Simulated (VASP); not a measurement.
**ZnO: single point with PBE**

The system is ZnO.

```xyz
4
Lattice="3.2493 0.0000 0.0000 -1.6247 2.8140 0.0000 0.0000 0.0000 5.2057" Properties=species:S:1:pos:R:3 pbc="T T T"
Zn    0.0000    1.8760    2.6029
Zn    1.6247    0.9380    0.0000
O     1.6247    0.9380    1.9730
O     0.0000    1.8760    4.5759
```

| Property | Result |
| --- | --- |
| Program | VASP 6.6.1 |
| Task | single point |
| Functional | PBE |
| Potentials or basis | VASP PAW PBE potentials, release 64 (Zn, O) |
| Cutoff | 600 eV |
| k mesh | 7 × 7 × 4 |
| Occupations | methfessel-paxton, width 0.02 eV |
| Spin | no spin polarisation |
| Dipole correction | no |
| Further INCAR settings | ALGO = Normal; EDIFF = 1e-06; NBANDS = 26 |

```
Pressure               : 5.8 GPa
Largest force          : 0.074 eV/Å
Band gap on the k mesh : 0.79 eV
```

Forces on the atoms (eV/Å):
```
Zn   0.000  0.000 -0.074
Zn   0.000  0.000 -0.074
O    0.000  0.000  0.074
O    0.000  0.000  0.074
```

Stress tensor (GPa, compression positive):
```
5.23 0.00 0.00
0.00 5.23 0.00
0.00 0.00 6.98
```

Levels at points of the mesh, in eV from the valence-band top:
```
           k point  band 15  band 16  band 17  band 18  band 19  band 20  band 21  band 22
(0.00, 0.00, 0.00)    -0.81    -0.07     0.00     0.00     0.79     5.21     8.26    12.85
(0.00, 0.00, 0.50)    -0.40    -0.40    -0.40    -0.40     3.46     3.46    10.12    10.12
```

Wall time 30 s on 1 thread of Intel Xeon 8481C, with other jobs on the host, peak memory 0.18 GiB.

Caveat: the cell stands under pressure; semilocal functionals underestimate gaps, and a narrow one can read as zero.
